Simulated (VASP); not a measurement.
A run of VASP 6.6.1 is set up as follows.

INCAR

```
  ALGO = Normal
  EDIFF = 1E-6
  EDIFFG = -0.08
  ENCUT = 600
  GGA = PE
  IBRION = 2
  ISIF = 3
  ISMEAR = 0
  LASPH = True
  LCHARG = False
  LREAL = False
  LWAVE = False
  NELM = 60
  NSW = 36
  PREC = Accurate
  SIGMA = 0.15
```

Contents of KPOINTS:

```
k-points
0
Gamma
  2 2 2
```

POSCAR

```
Sc2SnSe5
1.0
    0.0000000000      4.6915448000      4.6915448000
    4.6915448000      0.0000000000      4.6915448000
    4.6915448000      4.6915448000      0.0000000000
Sc Sn Se
2 1 5
Direct
    0.0000000000      0.0000000000      0.0000000000
    0.2500000000      0.2500000000      0.2500000000
    0.5000000000      0.5000000000      0.5000000000
    0.1218623400      0.1218623400      0.1218623400
    0.1218623400      0.1218623400      0.6344129700
    0.1218623400      0.6344129700      0.1218623400
    0.6344129700      0.1218623400      0.1218623400
    0.7500000000      0.7500000000      0.7500000000
```

Potentials or basis: VASP PAW PBE potentials, release 64 (Sc_sv, Sn_d, Se).

Launch:

```console
$ cat potpaw_PBE.64/Sc_sv/POTCAR potpaw_PBE.64/Sn_d/POTCAR potpaw_PBE.64/Se/POTCAR > POTCAR
$ mpirun -np 1 vasp_std > vasp.out
```

Question: What does it give for the band gap on the k mesh?

Answer: Zero (bands 33 and 34 overlap by 0.05 eV).

Question: What does it give for the space group after relaxing (to 0.1 Å)?

Answer: F-43m (No. 216).

Question: Estimate the relaxed cell.

Answer: a = 8.088 Å, b = 8.088 Å, c = 8.088 Å, α = 60.00°, β = 60.00°, γ = 60.00°.

Question: What does it give for the relaxed volume?

Answer: 46.77 Å³/atom.

Step by step:
```
step  energy change (eV)  largest force (eV/Å)  pressure (GPa)  volume (Å³)
   1              0.0000                4.3318           45.59       206.53
   2            -12.1023                1.6274           -3.25       513.10
   3            -14.4751                2.4897            1.61       357.10
   4            -14.4692                2.4677            0.43       374.24
   5            -14.4849                2.4810            0.82       367.90
   6            -14.9929                0.0860           -0.87       386.96
   7            -14.9952                0.2249           -0.79       385.65
   8            -15.0342                0.0127           -0.12       374.18
```

Caveat: the k points lie up to 0.48 Å⁻¹ apart in the final cell; the volume moved by over 15 % at a fixed basis, so the end points are rough; semilocal functionals underestimate gaps, and a narrow one can read as zero; spin-orbit coupling is left out, which moves the levels of the heavy elements.

Cost: the PBE cell relaxation behind this (8 atoms in its input) needed 10 min (wall time) on one MPI rank of Intel Xeon Platinum 8375C (Ice Lake). The host was shared with other jobs.
